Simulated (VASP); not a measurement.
# MgS (I4mm) in VASP: single point with PBE

Aim: the single point of MgS with PBE.

Everything below comes from runs of VASP 6.6.1. Logs are shortened: lines on timing, memory, paths and dates and some standing lists are left out, and cuts for length are marked.

## 1. The cell of the first run

The structure is tetragonal, space group I4mm (No. 107). Conventional cell: a = 3.679 Å, b = 3.679 Å, c = 5.203 Å, α = 90.00°, β = 90.00°, γ = 90.00°. Mg (site symmetry 4mm) has 6 S at 2.23 to 2.98 Å within 3.0 Å. Within 3.0 Å of S (site symmetry 4mm) lie 6 Mg at 2.23 to 2.98 Å.

## 2. Single point, PBE (one atom moved)

File INCAR:

```
PREC     = Accurate       # precision mode
ENCUT    = 600            # plane-wave cutoff, eV
EDIFF    = 1E-6           # SCF threshold, eV
ISMEAR   = 0              # smearing method
SIGMA    = 0.02           # smearing width, eV
LREAL    = False          # projectors in reciprocal space
LASPH    = True           # aspherical terms in the spheres
NELM     = 120            # most SCF steps
ALGO     = Normal         # electronic algorithm
ISIF     = 2              # what is computed and relaxed
LWAVE    = False          # write WAVECAR
LCHARG   = False          # write CHGCAR
GGA      = PE             # functional
NBANDS   = 11             # bands
GGA_COMPAT= False
```

File KPOINTS:

```
regular mesh
0
Gamma
  8 8 8
```

File POSCAR:

```
MgS
1.0
    0.0000000000      2.6016500000      2.6016500000
    2.6016500000      0.0000000000      2.6016500000
    2.6016500000      2.6016500000      0.0000000000
Mg S
1 1
Direct
    0.0000000000      0.0000000000      0.0000000000
    0.5720696481      0.4279303519      0.5720696481
```

Potentials or basis: VASP PAW PBE potentials, release 64 (Mg, S).

The run is started by

```bash
$ cat potpaw_PBE.64/Mg/POTCAR potpaw_PBE.64/S/POTCAR > POTCAR
$ mpirun -np 1 vasp_std > vasp.out
```

OUTCAR:

```text
PREC = Accurate
   ENCUT = 600
   EDIFF = 1E-6
   ISMEAR = 0
   LREAL = False
   LASPH = True
   NELM = 120
   ISIF = 2
   GGA = PE

 ion  position               nearest neighbor table
   1  0.000  0.000  0.000-   2 2.23   2 2.63   2 2.63   2 2.63   2 2.63   2 2.98
   2  0.572  0.428  0.572-   1 2.23   1 2.63   1 2.63   1 2.63   1 2.63   1 2.98

  LATTYP: Found a face centered cubic cell.
 ALAT       =     5.2033000000

  Lattice vectors:

 A1 = (   0.0000000000,   2.6016500000,   2.6016500000)
 A2 = (   2.6016500000,   0.0000000000,   2.6016500000)
 A3 = (   2.6016500000,   2.6016500000,   0.0000000000)

Analysis of symmetry for initial positions (statically):
=====================================================================
 Subroutine PRICEL returns:
 Original cell was already a primitive cell.

 Routine SETGRP: Setting up the symmetry group for a
 face centered cubic supercell.

 Subroutine GETGRP returns: Found  8 space group operations
 (whereof  8 operations were pure point group operations)
 out of a pool of 48 trial point group operations.

The static configuration has the point symmetry C_4v.

Analysis of symmetry for dynamics (positions and initial velocities):
=====================================================================
 Subroutine PRICEL returns:
 Original cell was already a primitive cell.

 Routine SETGRP: Setting up the symmetry group for a
 face centered cubic supercell.

 Subroutine GETGRP returns: Found  8 space group operations
 (whereof  8 operations were pure point group operations)
 out of a pool of 48 trial point group operations.

The dynamic configuration has the point symmetry C_4v.

 Subroutine INISYM returns: Found  8 space group operations
 (whereof  8 operations are pure point group operations),
 and found     1 'primitive' translations

----------------------------------------------------------------------------------------

                                     Primitive cell

  volume of cell :      35.2190

  direct lattice vectors                    reciprocal lattice vectors
     0.000000000  2.601650000  2.601650000    -0.192185728  0.192185728  0.192185728
     2.601650000  0.000000000  2.601650000     0.192185728 -0.192185728  0.192185728
     2.601650000  2.601650000  0.000000000     0.192185728  0.192185728 -0.192185728

  length of vectors
     3.679288715  3.679288715  3.679288715     0.332875446  0.332875446  0.332875446

  position of ions in fractional coordinates (direct lattice)
     0.000000000  0.000000000  0.000000000
     0.572069648  0.427930352  0.572069648

  ion indices of the primitive-cell ions
   primitive index   ion index
                 1           1
[... 85 lines left out ...]
   NUPDOWN=      -1.0000    fix difference up-down
   EMIN   =  10.00;   EMAX   =-10.00  energy-range for DOS
   EFERMI =   0.00;   METHOD = LEGACY
   ISMEAR =     0;   SIGMA  =   0.02  broadening in eV -4-tet -1-fermi 0-gaus
   EFERMI_NEDOS =   21; number of points for ismear=-14 and -15
   IALGO  =     38    algorithm
   IMIX   =      4    mixing-type and parameters
     AMIX     =   0.40;   BMIX     =  1.00
     AMIX_MAG =   1.60;   BMIX_MAG =  1.00
  volume/ion in A,a.u.               =      17.61       118.83
  Fermi-wavevector in a.u.,A,eV,Ry     =   0.998878  1.887606 13.575323  0.997758
  Thomas-Fermi vector in A             =   2.131131
   LORBIT       =      0    0 simple, 1 ext, 2 COOP (PROOUT), +10 PAW based schemes
   GGA     = PE    functional components
   LHFCALC =     F    Hartree Fock is set to
   AEXX    =    0.0000 exact exchange contribution
   IVDW    =     0    specifies the selected vdW correction
   LEPSILON=     F    determine dielectric tensor
   LRPA    =     F    only Hartree local field effects (RPA)
 non-spin polarized calculation
 Gauss-broadening in eV      SIGMA  =   0.02
  energy-cutoff  :      600.00
  volume of cell :       35.22
 maximum number of plane-waves:      1211
 NGX is ok and might be reduce to    30

 number of electron       8.0000000 magnetization

 Free energy of the ion-electron system (eV)
  ---------------------------------------------------
  ext. energy  EPLUGINS =         0.00000000
  ---------------------------------------------------
  free energy    TOTEN  =        -8.21733496 eV

  energy without entropy =       -8.21733496  energy(sigma->0) =       -8.21733496

 E-fermi :   3.8318     XC(G=0):  -9.6515

 val. band max:        3.6943295680   @ k =   0.0000   0.0000   0.0000
 cond. band min:       6.5102552659   @ k =   0.5000   0.5000   0.0000
 fundamental gap:      2.8159256979
 Fermi energy:         3.8318068689

 k-point     1 :       0.0000    0.0000    0.0000
  band No.  band energies     occupation
      1      -8.9885      2.00000
      2       3.4956      2.00000
      3       3.6943      2.00000
      4       3.6943      2.00000
      5       7.3737      0.00000
      6      11.5996      0.00000
      7      11.5996      0.00000
      8      11.8323      0.00000
      9      14.1472      0.00000
     10      14.5264      0.00000
     11      15.9863      0.00000
[... 309 lines left out ...]
 k-point    24 :       0.5000    0.2500    0.0000
  band No.  band energies     occupation
      1      -7.5463      2.00000
      2      -0.3166      2.00000
      3       1.4965      2.00000
      4       2.4634      2.00000
      5       8.1121      0.00000
      6      10.2757      0.00000
      7      12.5192      0.00000
      8      12.9781      0.00000
      9      16.4224      0.00000
     10      18.2001      0.00000
     11      19.2055      0.00000

 [... further k-points ...]

------------------------ aborting loop because EDIFF is reached ----------------------------------------

  FORCE on cell =-STRESS in cart. coord.  units (eV):
  Direction    XX          YY          ZZ          XY          YZ          ZX
  --------------------------------------------------------------------------------------
  -------------------------------------------------------------------------------------
  Total       -0.0249055      4.1494123     -0.0249055     -0.0000000      0.0000000      0.0000000
  in kB       -1.1329963    188.7646035     -1.1329963     -0.0000000      0.0000000      0.0000000
  external PRESSURE =      62.1662036 kB  Pullay stress =       0.0000000 kB

 VOLUME and BASIS-vectors are now :
 -----------------------------------------------------------------------------
  energy-cutoff  :      600.00
  volume of cell :       35.22
      direct lattice vectors                 reciprocal lattice vectors
     0.000000000  2.601650000  2.601650000    -0.192185728  0.192185728  0.192185728
     2.601650000  0.000000000  2.601650000     0.192185728 -0.192185728  0.192185728
     2.601650000  2.601650000  0.000000000     0.192185728  0.192185728 -0.192185728

 POSITION                                       TOTAL-FORCE (eV/Angst)
 -----------------------------------------------------------------------------------
      0.00000      0.00000      0.00000         0.000000      2.011779      0.000000
      2.60165      2.97665      2.60165         0.000000     -2.011779      0.000000
 -----------------------------------------------------------------------------------
    total drift:                                0.000000      0.000325      0.000000

  FREE ENERGIE OF THE ION-ELECTRON SYSTEM (eV)
  ---------------------------------------------------
  free  energy   TOTEN  =        -8.2173349565 eV

  energy  without entropy=       -8.2173349565  energy(sigma->0) =       -8.21733496
```

OSZICAR:

```text
N       E                     dE             d eps       ncg     rms          rms(c)
DAV:   1     0.263738612005E+02    0.26374E+02   -0.38385E+03  1330   0.667E+02
DAV:   2    -0.691260346904E+01   -0.33286E+02   -0.31499E+02  1683   0.108E+02
DAV:   3    -0.867858485367E+01   -0.17660E+01   -0.17620E+01  1612   0.260E+01
DAV:   4    -0.869065786623E+01   -0.12073E-01   -0.12072E-01  1552   0.254E+00
DAV:   5    -0.869076398687E+01   -0.10612E-03   -0.10612E-03  1652   0.243E-01    0.460E+00
DAV:   6    -0.826617641331E+01    0.42459E+00   -0.90991E-01  1492   0.379E+00    0.353E+00
DAV:   7    -0.821754112790E+01    0.48635E-01   -0.26535E-01  1582   0.224E+00    0.244E+00
DAV:   8    -0.821772648630E+01   -0.18536E-03   -0.16776E-02  1460   0.785E-01    0.108E+00
DAV:   9    -0.821729937825E+01    0.42711E-03   -0.14349E-03  1502   0.212E-01    0.218E-01
DAV:  10    -0.821734349838E+01   -0.44120E-04   -0.21225E-04  1542   0.743E-02    0.802E-02
DAV:  11    -0.821733469254E+01    0.88058E-05   -0.39770E-05  1563   0.267E-02    0.533E-03
DAV:  12    -0.821733495649E+01   -0.26395E-06   -0.12136E-06  1091   0.685E-03
   1 F= -.82173350E+01 E0= -.82173350E+01  d E =-.132977E-24
```

Wall time 47 s (1 thread of AMD EPYC, shared host); peak memory 0.15 GiB.

What came out:

| Property | Result |
| --- | --- |
| Free energy | -8.2173 eV |
| Pressure | 6.2 GPa |
| Largest force | 2.012 eV/Å |
| Band gap on the k mesh | 2.82 eV (least direct gap 3.68 eV) |

Forces on the atoms (eV/Å):
```
Mg   0.000  2.012  0.000
S    0.000 -2.012  0.000
```

Caveat: the cell differs from its parent crystal (one atom moved); the stress differs along the axes, from -0 to 19 GPa; forces of over 1 eV/Å act on the atoms, so gaps and moduli don't describe the material at rest.
